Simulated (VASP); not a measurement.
# HfCl6 (P6/mmm) in VASP: single point with PBE

Aim: the single point of HfCl6 with PBE.

Program: VASP 6.6.1. These are calculated values, not measurements. Logs are shortened: lines on timing, memory, paths and dates and some standing lists are left out, and cuts for length are marked.

## 1. The cell of the first run

It takes space group P6/mmm (No. 191, hexagonal). The conventional cell has a = 5.523 Å, b = 5.523 Å, c = 7.189 Å, α = 90.00°, β = 90.00°, γ = 120.00°. Within 3.6 Å of Hf (site symmetry 6/mmm) lie 6 Cl at 2.76 Å. Cl (site symmetry mmm) has 6 Cl at 2.76 to 3.59 Å within 3.6 Å. Cl (site symmetry mmm) has 6 Cl at 2.76 to 3.59 Å and 2 Hf at 2.76 Å within 3.6 Å.

The cell was generated, and may not be a known phase.

## 2. Single point, PBE

INCAR

```
SYSTEM = HfCl6
PREC = Accurate ; ENCUT = 500
EDIFF = 1E-6 ; ISMEAR = 0
SIGMA = 0.2 ; LREAL = .FALSE.
LASPH = .TRUE. ; NELM = 120
ALGO = Normal ; ISIF = 2
LWAVE = .FALSE. ; LCHARG = .FALSE.
GGA = PE ; NBANDS = 35
GGA_COMPAT = .FALSE.
```

KPOINTS

```
Automatic mesh
0
G
  3 3 3
  0 0 0
```

POSCAR

```
HfCl6
1.0
    5.5229838508      0.0000000000      0.0000000000
   -2.7614919254      4.7830443194      0.0000000000
    0.0000000000      0.0000000000      7.1888398850
Hf Cl
1 6
Direct
    0.0000000000      0.0000000000      0.5000000000
    0.5000000000      0.0000000000      0.0000000000
    0.0000000000      0.5000000000      0.0000000000
    0.5000000000      0.5000000000      0.0000000000
    0.5000000000      0.0000000000      0.5000000000
    0.0000000000      0.5000000000      0.5000000000
    0.5000000000      0.5000000000      0.5000000000
```

Potentials or basis: VASP PAW PBE potentials, release 64 (Hf_pv, Cl).

On the command line:

```sh
> cat potpaw_PBE.64/Hf_pv/POTCAR potpaw_PBE.64/Cl/POTCAR > POTCAR
> mpirun -np 1 vasp_std > vasp.out
```

OUTCAR:

```text
SYSTEM = HfCl6
   PREC = Accurate
   ENCUT = 500
   EDIFF = 1E-6
   ISMEAR = 0
   LREAL = .FALSE.
   LASPH = .TRUE.
   NELM = 120
   ISIF = 2
   GGA = PE

 ion  position               nearest neighbor table
   1  0.000  0.000  0.500-   6 2.76   7 2.76   6 2.76   7 2.76   5 2.76   5 2.76
   2  0.500  0.000  0.000-
   3  0.000  0.500  0.000-
   4  0.500  0.500  0.000-
   5  0.500  0.000  0.500-   1 2.76   1 2.76
   6  0.000  0.500  0.500-   1 2.76   1 2.76
   7  0.500  0.500  0.500-   1 2.76   1 2.76

  LATTYP: Found a hexagonal cell.
 ALAT       =     5.5229838508
 C/A-ratio  =     1.3016224706

  Lattice vectors:

 A1 = (   5.5229838508,   0.0000000000,   0.0000000000)
 A2 = (  -2.7614919254,   4.7830443194,   0.0000000000)
 A3 = (   0.0000000000,   0.0000000000,   7.1888398850)

Analysis of symmetry for initial positions (statically):
=====================================================================
 Subroutine PRICEL returns:
 Original cell was already a primitive cell.

 Routine SETGRP: Setting up the symmetry group for a
 hexagonal supercell.

 Subroutine GETGRP returns: Found 24 space group operations
 (whereof 24 operations were pure point group operations)
 out of a pool of 24 trial point group operations.

The static configuration has the point symmetry D_6h.

Analysis of symmetry for dynamics (positions and initial velocities):
=====================================================================
 Subroutine PRICEL returns:
 Original cell was already a primitive cell.

 Routine SETGRP: Setting up the symmetry group for a
 hexagonal supercell.

 Subroutine GETGRP returns: Found 24 space group operations
 (whereof 24 operations were pure point group operations)
 out of a pool of 24 trial point group operations.

The dynamic configuration has the point symmetry D_6h.

 Subroutine INISYM returns: Found 24 space group operations
 (whereof 24 operations are pure point group operations),
 and found     1 'primitive' translations

----------------------------------------------------------------------------------------

                                     Primitive cell

  volume of cell :     189.9053

  direct lattice vectors                    reciprocal lattice vectors
[... 78 lines left out ...]
   EDIFF  = 0.1E-05   stopping-criterion for ELM
   LREAL  =      F    real-space projection
   EDIFFG = 0.1E-04   stopping-criterion for IOM
   NSW    =      0    number of steps for IOM
   IBRION =     -1    ionic relax: 0-MD 1-quasi-New 2-CG
   NFREE  =      0    steps in history (QN), initial steepest desc. (CG)
   ISIF   =      2    stress and relaxation
   ISYM   =      2    0-nonsym 1-usesym 2-fastsym
   POTIM  = 0.5000    time-step for ionic-motion
   TEBEG  =    0.0;   TEEND  =   0.0 temperature during run
   PSTRESS=    0.0 pullay stress
   NELECT =      52.0000    total number of electrons
   NUPDOWN=      -1.0000    fix difference up-down
   EMIN   =  10.00;   EMAX   =-10.00  energy-range for DOS
   EFERMI =   0.00;   METHOD = LEGACY
   ISMEAR =     0;   SIGMA  =   0.20  broadening in eV -4-tet -1-fermi 0-gaus
   EFERMI_NEDOS =   21; number of points for ismear=-14 and -15
   IALGO  =     38    algorithm
   IMIX   =      4    mixing-type and parameters
     AMIX     =   0.40;   BMIX     =  1.00
     AMIX_MAG =   1.60;   BMIX_MAG =  1.00
  volume/ion in A,a.u.               =      27.13       183.08
  Fermi-wavevector in a.u.,A,eV,Ry     =   1.063074  2.008919 15.376311  1.130127
  Thomas-Fermi vector in A             =   2.198547
   LORBIT       =      0    0 simple, 1 ext, 2 COOP (PROOUT), +10 PAW based schemes
   GGA     = PE    functional components
   LHFCALC =     F    Hartree Fock is set to
   AEXX    =    0.0000 exact exchange contribution
   IVDW    =     0    specifies the selected vdW correction
   LEPSILON=     F    determine dielectric tensor
   LRPA    =     F    only Hartree local field effects (RPA)
 non-spin polarized calculation
 Gauss-broadening in eV      SIGMA  =   0.20
  energy-cutoff  :      500.00
  volume of cell :      189.91
 maximum number of plane-waves:      4845
   NGX = 21   NGY = 21   NGZ = 27

 number of electron      52.0000000 magnetization

 Free energy of the ion-electron system (eV)
  ---------------------------------------------------
  ext. energy  EPLUGINS =         0.00000000
  ---------------------------------------------------
  free energy    TOTEN  =       -20.38159913 eV

  energy without entropy =      -20.20737726  energy(sigma->0) =      -20.29448819

 E-fermi :   1.4996     XC(G=0):  -8.3306

 val. band max:        1.4705777340   @ k =   0.0000   0.0000   0.0000
 cond. band min:       1.5031805245   @ k =   0.0000   0.0000   0.3333
 fundamental gap:      0.0326027905
 Fermi energy:         1.4995924620

 k-point     1 :       0.0000    0.0000    0.0000
  band No.  band energies     occupation
      1     -32.2240      2.00000
      2     -32.2240      2.00000
      3     -32.2162      2.00000
      4     -15.2434      2.00000
      5     -13.5970      2.00000
      6     -13.2194      2.00000
[... 217 lines left out ...]
     34       6.2605      0.00000
     35       8.8973      0.00000

------------------------ aborting loop because EDIFF is reached ----------------------------------------

  FORCE on cell =-STRESS in cart. coord.  units (eV):
  Direction    XX          YY          ZZ          XY          YZ          ZX
  --------------------------------------------------------------------------------------
  -------------------------------------------------------------------------------------
  Total       -0.6007306     -0.6007306      0.5664397      0.0000000     -0.0000000      0.0000000
  in kB       -5.0681952     -5.0681952      4.7788929      0.0000000     -0.0000000      0.0000000
  external PRESSURE =      -1.7858325 kB  Pullay stress =       0.0000000 kB

 VOLUME and BASIS-vectors are now :
 -----------------------------------------------------------------------------
  energy-cutoff  :      500.00
  volume of cell :      189.91
      direct lattice vectors                 reciprocal lattice vectors
     5.522983851  0.000000000  0.000000000     0.181061547  0.104535933  0.000000000
    -2.761491925  4.783044319  0.000000000     0.000000000  0.209071866  0.000000000
     0.000000000  0.000000000  7.188839885     0.000000000  0.000000000  0.139104503

 POSITION                                       TOTAL-FORCE (eV/Angst)
 -----------------------------------------------------------------------------------
      0.00000      0.00000      3.59442         0.000000      0.000000      0.000000
      2.76149      0.00000      0.00000         0.000000      0.000000      0.000000
     -1.38075      2.39152      0.00000         0.000000      0.000000      0.000000
      1.38075      2.39152      0.00000        -0.000000      0.000000      0.000000
      2.76149      0.00000      3.59442         0.000000      0.000000      0.000000
     -1.38075      2.39152      3.59442         0.000000      0.000000      0.000000
      1.38075      2.39152      3.59442         0.000000      0.000000      0.000000
 -----------------------------------------------------------------------------------
    total drift:                               -0.000000      0.000000     -0.000000

  FREE ENERGIE OF THE ION-ELECTRON SYSTEM (eV)
  ---------------------------------------------------
  free  energy   TOTEN  =       -20.3815991275 eV

  energy  without entropy=      -20.2073772581  energy(sigma->0) =      -20.29448819
```

It took 52 s on 1 thread of Intel Xeon 8481C, shared host; peak memory 0.28 GiB.

Results:

```yaml
Free_energy: -20.3816 eV
Pressure: -0.2 GPa
Band_gap_on_the_k_mesh: zero (bands 26 and 27 overlap by 0.03 eV)
```

Caveat: the k points lie up to 0.44 Å⁻¹ apart; spin-orbit coupling is left out, which moves the levels of the heavy elements; this functional lacks dispersion, which binds layers or chains, so the pressure and a relaxed spacing across them are unreliable.

The gap in the log of VASP goes by the Fermi energy; the results here count the filled bands.